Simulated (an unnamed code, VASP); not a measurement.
One calculation of Al2B2As, two programs

```xyz
10
Lattice="5.5797 0.0000 0.0000 0.0000 5.5797 0.0000 0.0000 0.0000 3.6688" Properties=species:S:1:pos:R:3 pbc="T T T"
Al    2.0221    4.8119    1.8344
Al    0.7678    2.0221    1.8344
Al    3.5576    0.7678    1.8344
Al    4.8119    3.5576    1.8344
B     0.9034    3.6932    1.8344
B     1.8865    0.9034    1.8344
B     4.6763    1.8865    1.8344
B     3.6932    4.6763    1.8344
As    0.0000    0.0000    0.0000
As    2.7899    2.7899    0.0000
```

Change from the starting cell: species swapped into the ErB2C2 type (P4/mbm, No. 127).

Alike in both runs: task relaxation of cell and atoms; functional PBE; k mesh 4 × 4 × 6; occupations gaussian, width 0.1 eV; no spin polarisation.

|  | VASP | unnamed code |
| --- | --- | --- |
| version | VASP 6.6.1 | unnamed code |
| potentials or method | VASP PAW PBE potentials, release 64 (Al, B, As), cutoff 600 eV | scalar-relativistic, plane waves, PAW |
| valence electrons in the cell | 34 | 54 |

|  | VASP | unnamed code | unnamed code less VASP |
| --- | --- | --- | --- |
| gap on the k mesh at the Fermi level, each at its own relaxed structure (eV) | none | none | - |
| relaxed volume (Å³/atom) | 15.00 | 14.99 | -0.008 |
| relaxed cell length with the largest relative difference (Å) | 2.957 | 2.956 | -0.0010 |

A gap of «none» marks a metal or a gap that the smearing closes. VASP's potentials hold 34 valence electrons a cell and the unnamed code's 54, so a difference there can come from the potentials and not from the codes.

Noted on VASP's run: the volume moved by over 15 %.

How long it took:

- unnamed code: 106 s of wall time on 1 thread of an Intel Xeon Platinum 8488C (Sapphire Rapids), started by `dft run input.yaml --threads 1 --pin off --max-ram 2560MiB --backend cpu --events-out ev --progress --plain --runs-dir out`.

Each run was timed once on a host shared with other jobs, which can slow it. The unnamed code's time covers its whole relaxation, of 14 steps. The unnamed code was a development build. These times show the scale of the cost.
